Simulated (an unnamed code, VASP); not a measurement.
**BiTe4: VASP beside the unnamed code**

```
CELL_PARAMETERS angstrom
-3.61702 3.61702 3.61702
3.61702 -3.61702 3.61702
3.61702 3.61702 -3.61702
ATOMIC_POSITIONS crystal
Bi 0.00000 0.00000 0.00000
Te 0.50000 0.50000 0.50000
Te 0.50000 0.00000 0.00000
Te 0.00000 0.00000 0.50000
Te 0.00000 0.50000 0.00000
```

Change from the starting cell: species swapped into the Hg4Pt type (Im-3m, No. 229).

Alike in both runs: task relaxation of cell and atoms; functional PBE; k mesh 8 × 8 × 8; occupations gaussian, width 0.1 eV; no spin polarisation.

```csv
,VASP,unnamed code
version,VASP 6.6.1,unnamed code
potentials or method,"VASP PAW PBE potentials, release 64 (Bi_d, Te)","scalar-relativistic, plane waves, PAW"
plane-wave cutoff (eV),600,420
valence electrons in the cell,39,79
```

|  | VASP | unnamed code | unnamed code less VASP |
| --- | --- | --- | --- |
| gap on the k mesh at the Fermi level, each at its own relaxed structure (eV) | none | none | - |
| relaxed volume (Å³/atom) | 37.67 | 37.67 | +0.001 |
| relaxed length of the cell vector where the two differ most in proportion (Å) | 6.254 | 6.254 | +0.0001 |

A gap of «none» marks a metal or a gap that the smearing closes. VASP's potentials hold 39 valence electrons a cell and the unnamed code's 79, so a difference there can come from the potentials and not from the codes.

Spin-orbit coupling is off throughout.

Run times:

- unnamed code: 92 s of wall time on 1 thread of an Intel Xeon at 2.5 GHz (Skylake/Cascade Lake), started by `dft run input.yaml --threads 1 --pin off --max-ram 2560MiB --backend cpu --events-out ev --progress --plain --runs-dir out`.

Each time is that of a single run on a shared host, so it is rough. The unnamed code's time covers its whole relaxation, of 3 steps. The unnamed code was a development build.
